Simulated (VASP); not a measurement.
# Co (P6_3/mmc) in VASP: further runs

The runs below take Co through single point, with r2SCAN.

All numbers are computed with VASP 6.6.1; they aren't measurements. Logs are shortened: lines on timing, memory, paths and dates and some standing lists are left out, and cuts for length are marked.

## 1. The cell of the first run

Symmetry: P6_3/mmc, No. 194, hexagonal system. The conventional cell has a = 2.496 Å, b = 2.496 Å, c = 4.061 Å, α = 90.00°, β = 90.00°, γ = 120.00°. Within 3.3 Å of Co (site symmetry -6m2) lie 12 Co at 2.49 to 2.50 Å.

## 2. Single point, r2SCAN, collinear spin, ferromagnetic start (10.95 Å³/atom)

The input, POSCAR:

```
Co
1.0
    2.4957102667      0.0000000000      0.0000000000
   -1.2478551333      2.1613484914      0.0000000000
    0.0000000000      0.0000000000      4.0614986526
Co
2
Direct
    0.3333333333      0.6666666667      0.2500000000
    0.6666666667      0.3333333333      0.7500000000
```

The input, INCAR.step1:

```
ALGO = Normal
EDIFF = 1E-4
ENCUT = 520
GGA = PE
ISMEAR = 0
ISPIN = 2
LASPH = True
LCHARG = False
LMAXMIX = 4
LREAL = False
LWAVE = True
MAGMOM = 2.09 2.09
NBANDS = 20
NELM = 150
PREC = Accurate
SIGMA = 0.1
```

The input, INCAR.step2:

```
ALGO = Normal
EDIFF = 1E-6
ENCUT = 520
ISIF = 2
ISMEAR = 0
ISPIN = 2
ISTART = 1
LASPH = True
LCHARG = False
LMAXMIX = 4
LMIXTAU = True
LORBIT = 11
LREAL = False
LWAVE = False
MAGMOM = 2.09 2.09
METAGGA = R2SCAN
NBANDS = 20
NELM = 150
PREC = Accurate
SIGMA = 0.1
```

The input, KPOINTS:

```
k-points
0
Gamma
  18 18 10
```

Potentials or basis: VASP PAW PBE potentials, release 64 (Co).

The run is started by

```console
$ cat potpaw_PBE.64/Co/POTCAR > POTCAR
$ cp INCAR.step1 INCAR
$ mpirun -np 1 vasp_std > vasp.out
$ cp INCAR.step2 INCAR
$ mpirun -np 1 vasp_std > vasp.out
```

OUTCAR:

```text
EDIFF = 1E-6
   ENCUT = 520
   ISIF = 2
   ISMEAR = 0
   ISPIN = 2
   ISTART = 1
   LASPH = True
   LORBIT = 11
   LREAL = False
   METAGGA = R2SCAN
   NELM = 150
   PREC = Accurate

 ion  position               nearest neighbor table
   1  0.333  0.667  0.250-   2 2.49   2 2.49   2 2.49   2 2.49   2 2.49   2 2.49
   2  0.667  0.333  0.750-   1 2.49   1 2.49   1 2.49   1 2.49   1 2.49   1 2.49

  LATTYP: Found a hexagonal cell.
 ALAT       =     2.4957102667
 C/A-ratio  =     1.6273918919

  Lattice vectors:

 A1 = (   2.4957102667,   0.0000000000,   0.0000000000)
 A2 = (  -1.2478551333,   2.1613484914,   0.0000000000)
 A3 = (   0.0000000000,   0.0000000000,   4.0614986526)

Analysis of symmetry for initial positions (statically):
=====================================================================
 Subroutine PRICEL returns:
 Original cell was already a primitive cell.

 Routine SETGRP: Setting up the symmetry group for a
 hexagonal supercell.

 Subroutine GETGRP returns: Found 24 space group operations
 (whereof 12 operations were pure point group operations)
 out of a pool of 24 trial point group operations.

The static configuration has the point symmetry D_3d.
 The point group associated with its full space group is D_6h.

Analysis of symmetry for dynamics (positions and initial velocities):
=====================================================================
 Subroutine PRICEL returns:
 Original cell was already a primitive cell.

 Routine SETGRP: Setting up the symmetry group for a
 hexagonal supercell.

 Subroutine GETGRP returns: Found 24 space group operations
 (whereof 12 operations were pure point group operations)
 out of a pool of 24 trial point group operations.

The dynamic configuration has the point symmetry D_3d.
 The point group associated with its full space group is D_6h.

Analysis of structural, dynamic, and magnetic symmetry:
=====================================================================
 Subroutine PRICEL returns:
 Original cell was already a primitive cell.

 Routine SETGRP: Setting up the symmetry group for a
 hexagonal supercell.

 Subroutine GETGRP returns: Found 24 space group operations
 (whereof 12 operations were pure point group operations)
 out of a pool of 24 trial point group operations.

The overall configuration has the point symmetry D_3d.
[... 119 lines left out ...]
     AMIX     =   0.40;   BMIX     =  1.00
     AMIX_MAG =   1.60;   BMIX_MAG =  1.00
  volume/ion in A,a.u.               =      10.95        73.92
  Fermi-wavevector in a.u.,A,eV,Ry     =   1.533312  2.897540 31.987924  2.351046
  Thomas-Fermi vector in A             =   2.640397
   LORBIT       =     11    0 simple, 1 ext, 2 COOP (PROOUT), +10 PAW based schemes
   METAGGA = R2SCAN    functional components
   LHFCALC =     F    Hartree Fock is set to
   AEXX    =    0.0000 exact exchange contribution
   IVDW    =     0    specifies the selected vdW correction
   LEPSILON=     F    determine dielectric tensor
   LRPA    =     F    only Hartree local field effects (RPA)
 spin polarized calculation
 Gauss-broadening in eV      SIGMA  =   0.10
  energy-cutoff  :      520.00
  volume of cell :       21.91
 maximum number of plane-waves:       608
 NGX is ok and might be reduce to    20

 number of electron      18.0000002 magnetization       3.5432790

 Free energy of the ion-electron system (eV)
  ---------------------------------------------------
  ext. energy  EPLUGINS =         0.00000000
  ---------------------------------------------------
  free energy    TOTEN  =       -26.40334878 eV

  energy without entropy =      -26.39483895  energy(sigma->0) =      -26.39909386

 E-fermi :  10.1929     XC(G=0): -14.6152

 val. band max:       10.1924560058   @ k =   0.2222   0.0000   0.0000
 cond. band min:      10.1938986951   @ k =   0.2222   0.0556   0.4000
 fundamental gap:      0.0014426893
 Fermi energy:        10.1929291586

 spin component 1

 k-point     1 :       0.0000    0.0000    0.0000
  band No.  band energies     occupation
      1       0.8999      1.00000
      2       4.4609      1.00000
      3       6.7912      1.00000
      4       6.8376      1.00000
      5       6.8377      1.00000
      6       7.1278      1.00000
[... 541 lines left out ...]
     19      33.2068      0.00000
     20      35.5475      0.00000

 [... further k-points ...]

 spin component 2

 k-point     1 :       0.0000    0.0000    0.0000
  band No.  band energies     occupation
      1       0.3128      1.00000
      2       5.6498      1.00000
      3       9.2289      1.00000
      4       9.3424      1.00000
      5       9.3424      1.00000
      6       9.3486      1.00000
[... 541 lines left out ...]
     19      33.9766      0.00000
     20      36.3656      0.00000

 [... further k-points ...]

------------------------ aborting loop because EDIFF is reached ----------------------------------------

  FORCE on cell =-STRESS in cart. coord.  units (eV):
  Direction    XX          YY          ZZ          XY          YZ          ZX
  --------------------------------------------------------------------------------------
  -------------------------------------------------------------------------------------
  Total       -0.8636179     -0.8636179     -0.8922346     -0.0000000      0.0000000      0.0000000
  in kB      -63.1577913    -63.1577913    -65.2505788     -0.0000000      0.0000000      0.0000000
  external PRESSURE =     -63.8553872 kB  Pullay stress =       0.0000000 kB

 VOLUME and BASIS-vectors are now :
 -----------------------------------------------------------------------------
  energy-cutoff  :      520.00
  volume of cell :       21.91
      direct lattice vectors                 reciprocal lattice vectors
     2.495710267  0.000000000  0.000000000     0.400687537  0.231337057  0.000000000
    -1.247855133  2.161348491  0.000000000     0.000000000  0.462674115  0.000000000
     0.000000000  0.000000000  4.061498653     0.000000000  0.000000000  0.246214534

 POSITION                                       TOTAL-FORCE (eV/Angst)
 -----------------------------------------------------------------------------------
     -0.00000      1.44090      1.01537         0.000000     -0.000000      0.000000
      1.24786      0.72045      3.04612        -0.000000      0.000000      0.000000
 -----------------------------------------------------------------------------------
    total drift:                                0.000000     -0.000000     -0.000000

  FREE ENERGIE OF THE ION-ELECTRON SYSTEM (eV)
  ---------------------------------------------------
  free  energy   TOTEN  =       -26.4033487787 eV

  energy  without entropy=      -26.3948389511  energy(sigma->0) =      -26.39909386

 total charge

# of ion       s       p       d       tot
------------------------------------------
    1        0.507   0.553   7.215   8.275
    2        0.507   0.553   7.215   8.275
--------------------------------------------------
tot          1.014   1.106  14.431  16.551

 magnetization (x)

# of ion       s       p       d       tot
------------------------------------------
    1       -0.011  -0.083   1.934   1.840
    2       -0.011  -0.083   1.934   1.840
--------------------------------------------------
tot         -0.023  -0.165   3.867   3.679
```

Wall time 4.6 min (1 thread of Intel Xeon 6975P-C (Granite Rapids), shared host); peak memory 0.25 GiB.

Results:

```
Free energy                                           : -26.4033 eV
Pressure                                              : -6.4 GPa
Net moment                                            : 3.54 μB per cell
Site moments                                          : Co +1.84 μB
Valence electrons inside the program's atomic spheres : Co 8.28
```

Stress tensor (GPa, compression positive):
```
-6.32  0.00  0.00
 0.00 -6.32  0.00
 0.00  0.00 -6.53
```

Caveat: the cell stands under tension; the PAW data sets were made with another functional, which shifts forces and pressure a little.

## 3. Single point, r2SCAN, collinear spin, ferromagnetic start (11.27 Å³/atom)

This run uses another cell than the first one, of 11.27 Å³/atom.

The input, POSCAR:

```
Co
1.0
    2.5179315282      0.0000000000      0.0000000000
   -1.2589657641      2.1805926684      0.0000000000
    0.0000000000      0.0000000000      4.1063451810
Co
2
Direct
    0.3333333333      0.6666666667      0.2500000000
    0.6666666667      0.3333333333      0.7500000000
```

The input, INCAR.step1:

```
  PREC = Accurate
  ENCUT = 520
  ISMEAR = 0
  SIGMA = 0.1
  LREAL = F
  LASPH = T
  NELM = 150
  ISPIN = 2
  MAGMOM = 2.09 2.09
  LMAXMIX = 4
  NBANDS = 20
  GGA = PE
  ALGO = Normal
  EDIFF = 1E-4
  LWAVE = T
  LCHARG = F
```

The input, INCAR.step2:

```
  PREC = Accurate
  ENCUT = 520
  EDIFF = 1E-6
  ISMEAR = 0
  SIGMA = 0.1
  LREAL = F
  LASPH = T
  NELM = 150
  ALGO = Normal
  ISIF = 2
  LWAVE = F
  LCHARG = T
  ISPIN = 2
  MAGMOM = 2.09 2.09
  LORBIT = 11
  LMAXMIX = 4
  METAGGA = R2SCAN
  LMIXTAU = T
  LELF = T
  LVHAR = T
  NBANDS = 20
  ISTART = 1
```

The input, KPOINTS:

```
regular mesh
0
Gamma
  18 18 10
```

Potentials or basis: VASP PAW PBE potentials, release 64 (Co).

The run is started by

```console
$ cat potpaw_PBE.64/Co/POTCAR > POTCAR
$ cp INCAR.step1 INCAR
$ mpirun -np 1 vasp_std > vasp.out
$ cp INCAR.step2 INCAR
$ mpirun -np 1 vasp_std > vasp.out
```

Run time: 4.5 min. Hardware: 1 thread of Intel Xeon 6975P-C (Granite Rapids), shared host; peak memory 0.26 GiB.

The run converged. Its results:

```yaml
Free_energy: -26.3670 eV
Pressure: -11.7 GPa
Net_moment: 3.58 μB per cell
Site_moments: Co +1.86 μB
Valence_electrons_inside_the_program's_atomic_spheres: Co 8.22
```

Stress tensor (GPa, compression positive):
```
-11.63   0.00   0.00
  0.00 -11.63   0.00
  0.00   0.00 -11.92
```

Levels at points of the mesh, in eV from the Fermi level:
Spin up:
| k point | band 7 | band 8 | band 9 | band 10 | band 11 | band 12 | band 13 | band 14 | band 15 | band 16 |
| --- | --- | --- | --- | --- | --- | --- | --- | --- | --- | --- |
| (0.00, 0.00, 0.00) | -3.06 | -2.75 | -2.75 | -1.76 | -1.76 | -0.32 | 5.68 | 22.44 | 24.68 | 24.68 |
| (0.50, 0.00, 0.00) | -2.94 | -1.58 | -1.57 | -1.44 | 0.77 | 2.84 | 9.39 | 10.10 | 12.31 | 13.59 |
| (0.00, 0.00, 0.50) | -3.40 | -3.40 | -2.04 | -2.04 | -2.04 | -2.04 | 14.59 | 14.59 | 23.19 | 23.19 |
| (0.50, 0.00, 0.50) | -1.85 | -1.85 | -1.50 | -1.50 | 1.35 | 1.35 | 6.76 | 6.76 | 18.39 | 18.39 |
Spin down:
| k point | band 3 | band 4 | band 5 | band 6 | band 7 | band 8 | band 9 | band 10 | band 11 | band 12 |
| --- | --- | --- | --- | --- | --- | --- | --- | --- | --- | --- |
| (0.00, 0.00, 0.00) | -0.95 | -0.87 | -0.81 | -0.81 | -0.45 | -0.45 | 0.06 | 0.06 | 1.24 | 1.24 |
| (0.50, 0.00, 0.00) | -3.23 | -2.24 | -0.99 | -0.89 | -0.60 | 1.34 | 1.48 | 1.49 | 2.47 | 4.14 |
| (0.00, 0.00, 0.50) | -1.58 | -1.58 | -0.86 | -0.86 | -0.86 | -0.86 | 0.90 | 0.90 | 0.90 | 0.90 |
| (0.50, 0.00, 0.50) | -2.39 | -2.39 | 0.00 | 0.00 | 0.15 | 0.15 | 1.43 | 1.43 | 2.05 | 2.05 |

Caveat: the cell stands under tension; the PAW data sets were made with another functional, which shifts forces and pressure a little.
